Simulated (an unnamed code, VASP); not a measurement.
## CdO: VASP beside the unnamed code

The input INCAR:

```
SYSTEM = CdO
ALGO = Normal
EDIFF = 1E-6
ENCUT = 700
GGA = PE
GGA_COMPAT = .FALSE.
ISIF = 2
ISMEAR = -1
IVDW = 13
LASPH = .TRUE.
LCHARG = .FALSE.
LREAL = .FALSE.
LWAVE = .FALSE.
NBANDS = 20
NELM = 120
PREC = Accurate
SIGMA = 0.05
```

KPOINTS

```
k-points
0
G
  10 10 10
  0 0 0
```

POSCAR

```
CdO
1.0
    0.0000000000      2.3337310685      2.3337310685
    2.3337310685      0.0000000000      2.3337310685
    2.3337310685      2.3337310685      0.0000000000
Cd O
1 1
Direct
    0.0000000000      0.0000000000      0.0000000000
    0.5000000000      0.5000000000      0.5000000000
```

input.yaml

```yaml
crystal:
  lattice:
    - [0.0, 2.3337310685, 2.3337310685]
    - [2.3337310685, 0.0, 2.3337310685]
    - [2.3337310685, 2.3337310685, 0.0]
  atoms:
    - { symbol: Cd, position: [0.0, 0.0, 0.0] }
    - { symbol: O, position: [0.5, 0.5, 0.5] }
hamiltonian:
  xc: pbe
  pseudopotentials: { kind: paw }
  dispersion: d4
kpoints:
  mp_grid: { grid: [10, 10, 10] }
scf:
  occupations: { method: fermi_dirac, width: 0.05 }
output:
  forces: true
  stress: true
  eigenvalues: true
```

Alike in both runs: task single point; functional PBE; dispersion D4; k mesh 10 × 10 × 10; occupations fermi-dirac, width 0.05 eV; no spin polarisation.

```csv
,VASP,unnamed code
version,VASP 6.6.1,unnamed code
potentials or method,"VASP PAW PBE potentials, release 64 (Cd_sv_GW, O)",unnamed-code PAW
plane-wave cutoff (eV),700,420
valence electrons in the cell,26,26
```

The unnamed code gave:

```
gap on the k mesh at the Fermi level (eV) : none
pressure (GPa)                            : 5.6
```

Task: Which values does VASP return?

Result: gap on the k mesh at the Fermi level (eV): none; pressure (GPa): 5.4.

A gap of «none» marks a metal or a gap that the smearing closes.

Time and hardware:

|  | VASP | unnamed code |
| --- | --- | --- |
| wall time | not given | 0.88 s |
| run on | 1 core | 2 threads |
| processor | Intel Xeon Platinum 8488C (Sapphire Rapids) | Arm Neoverse V1 |
| launch command | `mpirun -np 1 vasp_std > vasp.out` | `dft run input.yaml --threads 2 --pin off --max-ram 5120MiB --backend cpu --events-out ev --progress --plain --runs-dir out` |

Each run was timed once on a host shared with other jobs, which can slow it. A run may also have computed things that aren't shown. The unnamed code was a development build. These times show the scale of the cost.
